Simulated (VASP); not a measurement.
# Ta in VASP: single point with PBE

Aim: the single point of Ta with PBE.

Everything below comes from runs of VASP 6.6.1. Logs are shortened: lines on timing, memory, paths and dates and some standing lists are left out, and cuts for length are marked.

## Step 1: The cell of the first run

The cell holds a slab with vacuum, 4 atoms: a = 2.874 Å, b = 2.874 Å, c = 28.724 Å, α = 90.00°, β = 90.00°, γ = 109.47°.

## Step 2: Single point, PBE

INCAR reads:

```
SYSTEM = Ta
PREC = Accurate
ENCUT = 400
EDIFF = 1E-6
ISMEAR = 1
SIGMA = 0.1
LREAL = .FALSE.
LASPH = .TRUE.
NELM = 120
ALGO = Normal
ISIF = 2
LWAVE = .FALSE.
LCHARG = .TRUE.
LDIPOL = .TRUE.
IDIPOL = 3
DIPOL = 0.5 0.5 0.328
GGA = PE
LELF = .TRUE.
LVHAR = .TRUE.
LVACPOTAV = .TRUE.
NBANDS = 30
GGA_COMPAT = .FALSE.
NELMDL = -8
```

KPOINTS reads:

```
regular mesh
0
G
  12 12 1
  0 0 0
```

POSCAR reads:

```
Ta
1.0
    2.8742890897      0.0000000043      0.0000000000
   -0.9580963254      2.7099057553      0.0000000000
    0.0000000000      0.0000000000     28.7243460437
Ta
4
Direct
    0.0000000000      0.0000000000      0.2088820400
    0.5000000000      0.5000000000      0.2871606844
    0.0000000000      0.0000000000      0.3689806790
    0.5000000000      0.5000000000      0.4480015856
```

Potentials or basis: VASP PAW PBE potentials, release 64 (Ta_pv).

Started as:

```
cat potpaw_PBE.64/Ta_pv/POTCAR > POTCAR
mpirun -np 1 vasp_std > vasp.out
```

OUTCAR:

```text
SYSTEM = Ta
   PREC = Accurate
   ENCUT = 400
   EDIFF = 1E-6
   ISMEAR = 1
   LREAL = .FALSE.
   LASPH = .TRUE.
   NELM = 120
   ISIF = 2
   GGA = PE
   NELMDL = -8

 ion  position               nearest neighbor table
   1  0.000  0.000  0.209-   2 2.79   2 2.79   2 3.25   2 3.25
   2  0.500  0.500  0.287-   1 2.79   1 2.79   3 2.88   3 2.88   1 3.25   1 3.25   3 3.32   3 3.32

   3  0.000  0.000  0.369-   4 2.81   4 2.81   2 2.88   2 2.88   4 3.26   4 3.26   2 3.32   2 3.32

   4  0.500  0.500  0.448-   3 2.81   3 2.81   3 3.26   3 3.26

  LATTYP: Found a base centered orthorhombic cell.
 ALAT       =     3.3189431956
 B/A-ratio  =     1.4142135392
 C/A-ratio  =     8.6546663653

  Lattice vectors:

 A1 = (   2.8742890897,   0.0000000043,   0.0000000000)
 A2 = (  -0.9580963254,   2.7099057553,   0.0000000000)
 A3 = (   0.0000000000,   0.0000000000,  28.7243460437)

Analysis of symmetry for initial positions (statically):
=====================================================================
 Subroutine PRICEL returns:
 Original cell was already a primitive cell.

 Routine SETGRP: Setting up the symmetry group for a
 base centered orthorhombic supercell.

 Subroutine GETGRP returns: Found  4 space group operations
 (whereof  4 operations were pure point group operations)
 out of a pool of  8 trial point group operations.

The static configuration has the point symmetry C_2v.

Analysis of symmetry for dynamics (positions and initial velocities):
=====================================================================
 Subroutine PRICEL returns:
 Original cell was already a primitive cell.

 Routine SETGRP: Setting up the symmetry group for a
 base centered orthorhombic supercell.

 Subroutine GETGRP returns: Found  4 space group operations
 (whereof  4 operations were pure point group operations)
 out of a pool of  8 trial point group operations.

The dynamic configuration has the point symmetry C_2v.

 Subroutine INISYM returns: Found  4 space group operations
 (whereof  4 operations are pure point group operations),
 and found     1 'primitive' translations

----------------------------------------------------------------------------------------

                                     Primitive cell

  volume of cell :     223.7354

  direct lattice vectors                    reciprocal lattice vectors
[... 93 lines left out ...]
   EDIFFG = 0.1E-04   stopping-criterion for IOM
   NSW    =      0    number of steps for IOM
   IBRION =     -1    ionic relax: 0-MD 1-quasi-New 2-CG
   NFREE  =      0    steps in history (QN), initial steepest desc. (CG)
   ISIF   =      2    stress and relaxation
   ISYM   =      2    0-nonsym 1-usesym 2-fastsym
   POTIM  = 0.5000    time-step for ionic-motion
   TEBEG  =    0.0;   TEEND  =   0.0 temperature during run
   PSTRESS=    0.0 pullay stress
   NELECT =      44.0000    total number of electrons
   NUPDOWN=      -1.0000    fix difference up-down
   EMIN   =  10.00;   EMAX   =-10.00  energy-range for DOS
   EFERMI =   0.00;   METHOD = LEGACY
   ISMEAR =     1;   SIGMA  =   0.10  broadening in eV -4-tet -1-fermi 0-gaus
   EFERMI_NEDOS =   21; number of points for ismear=-14 and -15
   IALGO  =     38    algorithm
   IMIX   =      4    mixing-type and parameters
     AMIX     =   0.40;   BMIX     =  1.00
     AMIX_MAG =   1.60;   BMIX_MAG =  1.00
  volume/ion in A,a.u.               =      55.93       377.46
  Fermi-wavevector in a.u.,A,eV,Ry     =   0.952023  1.799063 12.331612  0.906348
  Thomas-Fermi vector in A             =   2.080547
   LORBIT       =      0    0 simple, 1 ext, 2 COOP (PROOUT), +10 PAW based schemes
   GGA     = PE    functional components
   LHFCALC =     F    Hartree Fock is set to
   AEXX    =    0.0000 exact exchange contribution
   IVDW    =     0    specifies the selected vdW correction
   LEPSILON=     F    determine dielectric tensor
   LRPA    =     F    only Hartree local field effects (RPA)
 non-spin polarized calculation
 Methfessel and Paxton  Order N= 1 SIGMA  =   0.10
  energy-cutoff  :      400.00
  volume of cell :      223.74
 maximum number of plane-waves:      4113
   NGX =  9   NGY =  9   NGZ = 93

 dipolmoment           0.000000      0.000000     -0.001630 electrons x Angstroem

 number of electron      44.0000012 magnetization

 dipolmoment           0.000000      0.000000      0.000703 electrons x Angstroem

 Free energy of the ion-electron system (eV)
  ---------------------------------------------------
  ext. energy  EPLUGINS =         0.00000000
  ---------------------------------------------------
  free energy    TOTEN  =       -44.95348273 eV

  energy without entropy =      -44.95229981  energy(sigma->0) =      -44.95308842

 E-fermi :  -1.3324     XC(G=0):  -4.8284

 val. band max:       -1.3408564594   @ k =  -0.4167   0.1667   0.0000
 cond. band min:      -1.3310735059   @ k =   0.4167   0.2500   0.0000
 fundamental gap:      0.0097829535
 Fermi energy:        -1.3324164459

 k-point     1 :       0.0000    0.0000    0.0000
  band No.  band energies     occupation
      1     -35.7417      2.00000
      2     -35.6172      2.00000
      3     -35.0760      2.00000
      4     -35.0620      2.00000
      5     -35.0465      2.00000
      6     -34.8336      2.00000
[... 781 lines left out ...]
     29       2.3579      0.00000
     30       2.8031      0.00000

 [... further k-points ...]

------------------------ aborting loop because EDIFF is reached ----------------------------------------

  FORCE on cell =-STRESS in cart. coord.  units (eV):
  Direction    XX          YY          ZZ          XY          YZ          ZX
  --------------------------------------------------------------------------------------
  -------------------------------------------------------------------------------------
  Total       -2.5734283     -2.3716323     -0.7390155      0.2853827      0.0000000      0.0000000
  in kB      -18.4284102    -16.9833420     -5.2921162      2.0436352      0.0000000      0.0000000
  external PRESSURE =     -13.5679561 kB  Pullay stress =       0.0000000 kB

 VOLUME and BASIS-vectors are now :
 -----------------------------------------------------------------------------
  energy-cutoff  :      400.00
  volume of cell :      223.74
      direct lattice vectors                 reciprocal lattice vectors
     2.874289090  0.000000004  0.000000000     0.347912116  0.123005503  0.000000000
    -0.958096325  2.709905755  0.000000000    -0.000000001  0.369016523  0.000000000
     0.000000000  0.000000000 28.724346044     0.000000000  0.000000000  0.034813673

 POSITION                                       TOTAL-FORCE (eV/Angst)
 -----------------------------------------------------------------------------------
      0.00000      0.00000      6.00000         0.000000      0.000000      0.039198
      0.95810      1.35495      8.24850         0.000000      0.000000      0.061047
      0.00000      0.00000     10.59873        -0.000000      0.000000      0.063415
      0.95810      1.35495     12.86855         0.000000      0.000000     -0.163661
 -----------------------------------------------------------------------------------
    total drift:                                0.000000      0.000000      0.000338

  FREE ENERGIE OF THE ION-ELECTRON SYSTEM (eV)
  ---------------------------------------------------
  free  energy   TOTEN  =       -44.9534827311 eV

  energy  without entropy=      -44.9522998100  energy(sigma->0) =      -44.95308842

 vacuum level on the upper side and lower side of the slab         3.479         3.463
```

OSZICAR:

```text
N       E                     dE             d eps       ncg     rms          rms(c)
DAV:   1     0.272527071519E+03    0.27253E+03   -0.22765E+04  3412   0.103E+03
DAV:   2    -0.360725816019E+02   -0.30860E+03   -0.30265E+03  3220   0.299E+02
DAV:   3    -0.481945971958E+02   -0.12122E+02   -0.11648E+02  3142   0.531E+01
[... 24 lines left out ...]
DAV:  28    -0.449534751374E+02   -0.62462E-05   -0.36004E-07  1856   0.412E-03    0.145E-03
DAV:  29    -0.449534793985E+02   -0.42611E-05   -0.17180E-07  1772   0.221E-03    0.454E-04
DAV:  30    -0.449534807698E+02   -0.13713E-05   -0.35679E-08  1638   0.911E-04    0.363E-04
DAV:  31    -0.449534825556E+02   -0.17858E-05   -0.77705E-08  1754   0.105E-03    0.150E-04
DAV:  32    -0.449534827311E+02   -0.17552E-06   -0.13734E-08  1578   0.404E-04
   1 F= -.44953483E+02 E0= -.44953088E+02  d E =-.118292E-02
```

It took 6 min on 1 thread of Intel Xeon 8481C, shared host; peak memory 0.35 GiB.

What came out:

```yaml
Free_energy: -44.9535 eV
Largest_force: 0.164 eV/Å
Band_gap_on_the_k_mesh: zero (bands 22 and 23 overlap by 1.99 eV)
```

Forces on the atoms (eV/Å):
```
Ta   0.000  0.000  0.039
Ta   0.000  0.000  0.061
Ta   0.000  0.000  0.063
Ta   0.000  0.000 -0.164
```

Levels at points of the mesh, in eV from the Fermi level:
```
           k point  band 20  band 21  band 22  band 23  band 24  band 25
(0.00, 0.00, 0.00)    -0.24    -0.17     0.47     0.55     0.59     0.94
(0.50, 0.00, 0.00)    -1.31    -0.12    -0.12     1.22     1.22     3.19
(0.50, 0.50, 0.00)    -0.72     0.04     1.58     1.98     2.38     2.39
```

Caveat: spin-orbit coupling is left out, which moves the levels of the heavy elements.
